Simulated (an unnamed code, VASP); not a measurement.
## Ir: VASP beside the unnamed code

```
Ir
1.0
     0.00000    1.90609    1.90609
     1.90609    0.00000    1.90609
     1.90609    1.90609    0.00000
Ir
1
Direct
  0.00000 0.00000 0.00000
```

Alike in both runs: task single point; functional LDA; k mesh 14 × 14 × 14; occupations gaussian, width 0.2 eV; no spin polarisation.

```csv
,VASP,unnamed code
version,VASP 6.6.1,unnamed code
potentials or method,"VASP PAW LDA potentials, release 64 (Ir), cutoff 520 eV","plane waves (420 eV) with PAW, scalar-relativistic"
valence electrons in the cell,9,17
```

|  | VASP | unnamed code | unnamed code less VASP |
| --- | --- | --- | --- |
| pressure (GPa) | 2.6 | 0.0 | -2.60 |

LDA's correlation is that of Perdew and Zunger in VASP and of Perdew and Wang (1992) in the unnamed code. VASP's potentials hold 9 valence electrons a cell and the unnamed code's 17, so a difference there can come from the potentials and not from the codes.

Spin-orbit coupling is off throughout.

How long it took:

|  | VASP | unnamed code |
| --- | --- | --- |
| wall time | not given | 0.64 s |
| run on | 1 core | 2 threads |
| processor | Intel Xeon 6975P-C | Arm Neoverse V2 |
| launch command | `mpirun -np 1 vasp_std > vasp.out` | `dft run input.yaml --threads 2 --pin off --max-ram 5120MiB --backend cpu --events-out ev --progress --plain --runs-dir out` |

Each run was timed once on a host shared with other jobs, which can slow it. A time includes anything else that the run computed. The unnamed code was a development build.
